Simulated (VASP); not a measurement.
# Mg2Sn in VASP: single point with PBE+D3(BJ)

Aim: the single point of Mg2Sn with PBE+D3(BJ).

Everything below comes from runs of VASP 6.6.1. Logs are shortened: lines on timing, memory, paths and dates and some standing lists are left out, and cuts for length are marked.

## 1. The cell of the first run

The cell holds a slab with vacuum, 15 atoms: a = 4.746 Å, b = 4.746 Å, c = 31.439 Å, α = 90.00°, β = 90.00°, γ = 120.00°.

## 2. Single point, PBE+D3(BJ)

INCAR reads:

```
SYSTEM = Mg2Sn
PREC = Accurate
ENCUT = 520
EDIFF = 1E-6
ISMEAR = 0
SIGMA = 0.03
LREAL = .False.
LASPH = .True.
NELM = 120
ALGO = Normal
ISIF = 2
LWAVE = .False.
LCHARG = .False.
LDIPOL = .True.
IDIPOL = 3
DIPOL = 0.5 0.5 0.500
GGA = PE
IVDW = 12
NBANDS = 58
GGA_COMPAT = .False.
NELMDL = -8
```

KPOINTS reads:

```
regular mesh
0
Gamma
  6 6 1
  0 0 0
```

POSCAR reads:

```
Mg2Sn
1.0
    4.7463956640      0.0000000000      0.0000000000
   -2.3731978320      4.1104992214      0.0000000000
    0.0000000000      0.0000000000     31.4394563750
Mg Sn
10 5
Direct
    1.0000000000      0.0000000000      0.2308538594
    0.3333333333      0.6666666667      0.2856959810
    0.6666666667      0.3333333333      0.3448321300
    1.0000000000      0.0000000000      0.4075254536
    0.3333333333      0.6666666667      0.4693465197
    0.6666666667      0.3333333333      0.5306533220
    0.0000000000      0.0000000000      0.5924743446
    0.3333333333      0.6666666667      0.6551676538
    0.6666666667      0.3333333333      0.7143037931
    1.0000000000      0.0000000000      0.7691459051
    0.6666666667      0.3333333333      0.2502773213
    0.3333333333      0.6666666667      0.3771435391
    0.0000000000      0.0000000000      0.4999998594
    0.6666666667      0.3333333333      0.6228562811
    0.3333333333      0.6666666667      0.7497224555
```

Potentials or basis: VASP PAW PBE potentials, release 64 (Mg, Sn_d).

Launch:

```
cat potpaw_PBE.64/Mg/POTCAR potpaw_PBE.64/Sn_d/POTCAR > POTCAR
mpirun -np 1 vasp_std > vasp.out
```

OUTCAR:

```text
SYSTEM = Mg2Sn
   PREC = Accurate
   ENCUT = 520
   EDIFF = 1E-6
   ISMEAR = 0
   LREAL = .False.
   LASPH = .True.
   NELM = 120
   ISIF = 2
   GGA = PE
   IVDW = 12
   NELMDL = -8
 IVDW          = 12

 ion  position               nearest neighbor table
   1  0.000  0.000  0.231-  11 2.81  11 2.81  11 2.81   2 3.24   2 3.24   2 3.24
   2  0.333  0.667  0.286-  12 2.88  11 2.96  11 2.96  11 2.96   1 3.24   1 3.24   1 3.24   3 3.31
                             3 3.31   3 3.31
   3  0.667  0.333  0.345-  12 2.92  12 2.92  12 2.92  11 2.97   2 3.31   2 3.31   2 3.31   4 3.38
                             4 3.38   4 3.38
   4  0.000  0.000  0.408-  12 2.90  12 2.90  12 2.90  13 2.91   5 3.36   5 3.36   5 3.36   3 3.38
                             3 3.38   3 3.38
   5  0.333  0.667  0.469-  12 2.90  13 2.90  13 2.90  13 2.90   6 3.35   6 3.35   6 3.35   4 3.36
                             4 3.36   4 3.36
   6  0.667  0.333  0.531-  14 2.90  13 2.90  13 2.90  13 2.90   5 3.35   5 3.35   5 3.35   7 3.36
                             7 3.36   7 3.36
   7  0.000  0.000  0.592-  14 2.90  14 2.90  14 2.90  13 2.91   6 3.36   6 3.36   6 3.36   8 3.38
                             8 3.38   8 3.38
   8  0.333  0.667  0.655-  14 2.92  14 2.92  14 2.92  15 2.97   9 3.31   9 3.31   9 3.31   7 3.38
                             7 3.38   7 3.38
   9  0.667  0.333  0.714-  14 2.88  15 2.96  15 2.96  15 2.96  10 3.24  10 3.24  10 3.24   8 3.31
                             8 3.31   8 3.31
  10  0.000  0.000  0.769-  15 2.81  15 2.81  15 2.81   9 3.24   9 3.24   9 3.24
  11  0.667  0.333  0.250-   1 2.81   1 2.81   1 2.81   2 2.96   2 2.96   2 2.96   3 2.97
  12  0.333  0.667  0.377-   2 2.88   5 2.90   4 2.90   4 2.90   4 2.90   3 2.92   3 2.92   3 2.92

  13  0.000  0.000  0.500-   5 2.90   5 2.90   5 2.90   6 2.90   6 2.90   6 2.90   4 2.91   7 2.91

  14  0.667  0.333  0.623-   9 2.88   6 2.90   7 2.90   7 2.90   7 2.90   8 2.92   8 2.92   8 2.92

  15  0.333  0.667  0.750-  10 2.81  10 2.81  10 2.81   9 2.96   9 2.96   9 2.96   8 2.97

  LATTYP: Found a hexagonal cell.
 ALAT       =     4.7463956640
 C/A-ratio  =     6.6238591556

  Lattice vectors:

 A1 = (   4.7463956640,   0.0000000000,   0.0000000000)
 A2 = (  -2.3731978320,   4.1104992214,   0.0000000000)
 A3 = (   0.0000000000,   0.0000000000,  31.4394563750)

Analysis of symmetry for initial positions (statically):
=====================================================================
 Subroutine PRICEL returns:
 Original cell was already a primitive cell.

 Routine SETGRP: Setting up the symmetry group for a
 hexagonal supercell.

 Subroutine GETGRP returns: Found 12 space group operations
 (whereof 12 operations were pure point group operations)
 out of a pool of 24 trial point group operations.

The static configuration has the point symmetry D_3d.

Analysis of symmetry for dynamics (positions and initial velocities):
=====================================================================
 Subroutine PRICEL returns:
 Original cell was already a primitive cell.

 Routine SETGRP: Setting up the symmetry group for a
 hexagonal supercell.

 Subroutine GETGRP returns: Found 12 space group operations
 (whereof 12 operations were pure point group operations)
 out of a pool of 24 trial point group operations.

The dynamic configuration has the point symmetry D_3d.

 Subroutine INISYM returns: Found 12 space group operations
 (whereof 12 operations are pure point group operations),
 and found     1 'primitive' translations

----------------------------------------------------------------------------------------

                                     Primitive cell

  volume of cell :     613.3855

  direct lattice vectors                    reciprocal lattice vectors
     4.746395664  0.000000000  0.000000000     0.210686186  0.121639726  0.000000000
    -2.373197832  4.110499221  0.000000000     0.000000000  0.243279452  0.000000000
     0.000000000  0.000000000 31.439456375     0.000000000  0.000000000  0.031807166

  length of vectors
     4.746395664  4.746395664 31.439456375     0.243279452  0.243279452  0.031807166

  position of ions in fractional coordinates (direct lattice)
     0.000000000  0.000000000  0.230853859
     0.333333333  0.666666667  0.285695981
     0.666666667  0.333333333  0.344832130
     0.000000000  0.000000000  0.407525454
     0.333333333  0.666666667  0.469346520
     0.666666667  0.333333333  0.530653322
[... 53 lines left out ...]

 Following reciprocal coordinates:
            Coordinates               Weight
  0.000000  0.000000  0.000000      1.000000
  0.166667 -0.000000  0.000000      6.000000
  0.333333  0.000000  0.000000      6.000000
  0.500000  0.000000  0.000000      3.000000
  0.166667  0.166667  0.000000      6.000000
  0.333333  0.166667  0.000000     12.000000
  0.333333  0.333333  0.000000      2.000000
   k-points           NKPTS =      7   k-points in BZ     NKDIM =      7   number of bands    NBANDS=     58
   number of dos      NEDOS =    301   number of ions     NIONS =     15
   total plane-waves  NPLWV = 311040
   dimension x,y,z NGX =    36 NGY =   36 NGZ =  240
   dimension x,y,z NGXF=    72 NGYF=   72 NGZF=  480
   ions per type =              10   5
   NGX,Y,Z   is equivalent  to a cutoff of  12.61, 12.61, 12.69 a.u.
   NGXF,Y,Z  is equivalent  to a cutoff of  25.22, 25.22, 25.38 a.u.
 SYSTEM =  Mg2Sn
   PREC   = accura    normal or accurate (medium, high low for compatibility)
   ISTART =      0    job   : 0-new  1-cont  2-samecut
   ICHARG =      2    charge: 1-file 2-atom 10-const
   ISPIN  =      1    spin polarized calculation?
   LNONCOLLINEAR =      F non collinear calculations
   LSORBIT =      F    spin-orbit coupling
   LASPH  =      T    aspherical Exc in radial PAW
   ENCUT  =  520.0 eV  38.22 Ry    6.18 a.u.   8.83  8.83 58.46*2*pi/ulx,y,z
   NELM   =    120;   NELMIN=  2; NELMDL= -8     # of ELM steps
   EDIFF  = 0.1E-05   stopping-criterion for ELM
   LREAL  =      F    real-space projection
   EDIFFG = 0.1E-04   stopping-criterion for IOM
   NSW    =      0    number of steps for IOM
   IBRION =     -1    ionic relax: 0-MD 1-quasi-New 2-CG
   NFREE  =      0    steps in history (QN), initial steepest desc. (CG)
   ISIF   =      2    stress and relaxation
   ISYM   =      2    0-nonsym 1-usesym 2-fastsym
   POTIM  = 0.5000    time-step for ionic-motion
   TEBEG  =    0.0;   TEEND  =   0.0 temperature during run
   PSTRESS=    0.0 pullay stress
   NELECT =      90.0000    total number of electrons
   NUPDOWN=      -1.0000    fix difference up-down
   EMIN   =  10.00;   EMAX   =-10.00  energy-range for DOS
   EFERMI =   0.00;   METHOD = LEGACY
   ISMEAR =     0;   SIGMA  =   0.03  broadening in eV -4-tet -1-fermi 0-gaus
   EFERMI_NEDOS =   21; number of points for ismear=-14 and -15
   IALGO  =     38    algorithm
   IMIX   =      4    mixing-type and parameters
     AMIX     =   0.40;   BMIX     =  1.00
     AMIX_MAG =   1.60;   BMIX_MAG =  1.00
  volume/ion in A,a.u.               =      40.89       275.96
  Fermi-wavevector in a.u.,A,eV,Ry     =   0.863465  1.631711 10.144109  0.745571
  Thomas-Fermi vector in A             =   1.981418
   LORBIT       =      0    0 simple, 1 ext, 2 COOP (PROOUT), +10 PAW based schemes
   GGA     = PE    functional components
   LHFCALC =     F    Hartree Fock is set to
   AEXX    =    0.0000 exact exchange contribution
   IVDW    =    12    specifies the selected vdW correction
   LEPSILON=     F    determine dielectric tensor
   LRPA    =     F    only Hartree local field effects (RPA)
 non-spin polarized calculation
 Gauss-broadening in eV      SIGMA  =   0.03
  energy-cutoff  :      520.00
  volume of cell :      613.39
 maximum number of plane-waves:     16551
 NGX is ok and might be reduce to    36
   NGX = 17   NGY = 17   NGZ =117

 number of electron      90.0000020 magnetization

 dipolmoment           0.000000      0.000000      0.000179 electrons x Angstroem

 Free energy of the ion-electron system (eV)
  ---------------------------------------------------
  ext. energy  EPLUGINS =         0.00000000
  ---------------------------------------------------
  free energy    TOTEN  =       -35.91430017 eV

  energy without entropy =      -35.91412922  energy(sigma->0) =      -35.91421470

 E-fermi :   1.5106     XC(G=0):  -5.9060

 val. band max:        1.4638418220   @ k =   0.0000   0.0000   0.0000
 cond. band min:       1.5605534592   @ k =   0.5000   0.0000   0.0000
 fundamental gap:      0.0967116373
 Fermi energy:         1.5105580451

 k-point     1 :       0.0000    0.0000    0.0000
  band No.  band energies     occupation
      1     -19.4491      2.00000
      2     -19.4491      2.00000
      3     -19.4478      2.00000
      4     -19.4478      2.00000
      5     -19.4378      2.00000
      6     -19.4364      2.00000
[... 409 lines left out ...]
     56       5.4330      0.00000
     57       5.5256      0.00000
 [bands above 57 left out]

------------------------ aborting loop because EDIFF is reached ----------------------------------------

 vacuum level on the upper side and lower side of the slab       (xc-potential included)        -0.159        -0.161

 Edisp (eV)   -4.01528

 E8    (eV) :    -1.8538

  FORCE on cell =-STRESS in cart. coord.  units (eV):
  Direction    XX          YY          ZZ          XY          YZ          ZX
  --------------------------------------------------------------------------------------
  -------------------------------------------------------------------------------------
  Total      -0.22094    -0.22094    -0.29124     0.00000     0.00000     0.00000
  in kB      -0.57711    -0.57711    -0.76074     0.00000     0.00000     0.00000
  external pressure =       -0.64 kB  Pullay stress =        0.00 kB

 VOLUME and BASIS-vectors are now :
 -----------------------------------------------------------------------------
  energy-cutoff  :      520.00
  volume of cell :      613.39
      direct lattice vectors                 reciprocal lattice vectors
     4.746395664  0.000000000  0.000000000     0.210686186  0.121639726  0.000000000
    -2.373197832  4.110499221  0.000000000     0.000000000  0.243279452  0.000000000
     0.000000000  0.000000000 31.439456375     0.000000000  0.000000000  0.031807166

 POSITION                                       TOTAL-FORCE (eV/Angst)
 -----------------------------------------------------------------------------------
      0.00000      0.00000      7.25792        -0.000000      0.000000      0.010503
     -0.00000      2.74033      8.98213        -0.000000      0.000000     -0.002828
      2.37320      1.37017     10.84133        -0.000000      0.000000     -0.001182
      0.00000      0.00000     12.81238        -0.000000      0.000000      0.000485
     -0.00000      2.74033     14.75600        -0.000000     -0.000000     -0.000105
      2.37320      1.37017     16.68345        -0.000000      0.000000      0.000105
      0.00000      0.00000     18.62707        -0.000000      0.000000     -0.000485
     -0.00000      2.74033     20.59811        -0.000000      0.000000      0.001182
      2.37320      1.37017     22.45732        -0.000000     -0.000000      0.002828
      0.00000      0.00000     24.18153        -0.000000      0.000000     -0.010503
      2.37320      1.37017      7.86858         0.000000      0.000000      0.002486
     -0.00000      2.74033     11.85719         0.000000     -0.000000      0.002466
      0.00000      0.00000     15.71972        -0.000000      0.000000     -0.000000
      2.37320      1.37017     19.58226         0.000000      0.000000     -0.002466
     -0.00000      2.74033     23.57087         0.000000     -0.000000     -0.002486
 -----------------------------------------------------------------------------------
    total drift:                                0.000000      0.000000      0.017190

  FREE ENERGIE OF THE ION-ELECTRON SYSTEM (eV)
  ---------------------------------------------------
  free  energy   TOTEN  =       -39.9295787217 eV

  energy  without entropy=      -39.9294077731  energy(sigma->0) =      -39.92949325

 vacuum level on the upper side and lower side of the slab         4.592         4.591
```

Run time: 8.7 min. Hardware: 1 thread of Intel Xeon 8481C, shared host; peak memory 0.74 GiB.

Results:

- Free energy: -39.9296 eV
- Largest force: 0.011 eV/Å
- Dispersion energy per atom: -0.268 eV

Forces in eV/Å, atoms in the order of the input:
```
Mg   0.000  0.000  0.011
Mg   0.000  0.000 -0.003
Mg   0.000  0.000 -0.001
Mg   0.000  0.000  0.000
Mg   0.000  0.000  0.000
Mg   0.000  0.000  0.000
Mg   0.000  0.000  0.000
Mg   0.000  0.000  0.001
Mg   0.000  0.000  0.003
Mg   0.000  0.000 -0.011
Sn   0.000  0.000  0.002
Sn   0.000  0.000  0.002
Sn   0.000  0.000  0.000
Sn   0.000  0.000 -0.002
Sn   0.000  0.000 -0.002
```

Levels at points of the mesh, in eV from the Fermi level:
| k point | band 42 | band 43 | band 44 | band 45 | band 46 | band 47 | band 48 | band 49 |
| --- | --- | --- | --- | --- | --- | --- | --- | --- |
| (0.00, 0.00, 0.00) | -0.25 | -0.25 | -0.05 | -0.05 | 0.84 | 1.02 | 1.13 | 1.39 |
| (0.50, 0.00, 0.00) | -1.58 | -1.26 | -1.04 | -0.94 | 0.05 | 0.27 | 0.31 | 0.57 |

Caveat: spin-orbit coupling is left out, which moves the levels of the heavy elements.
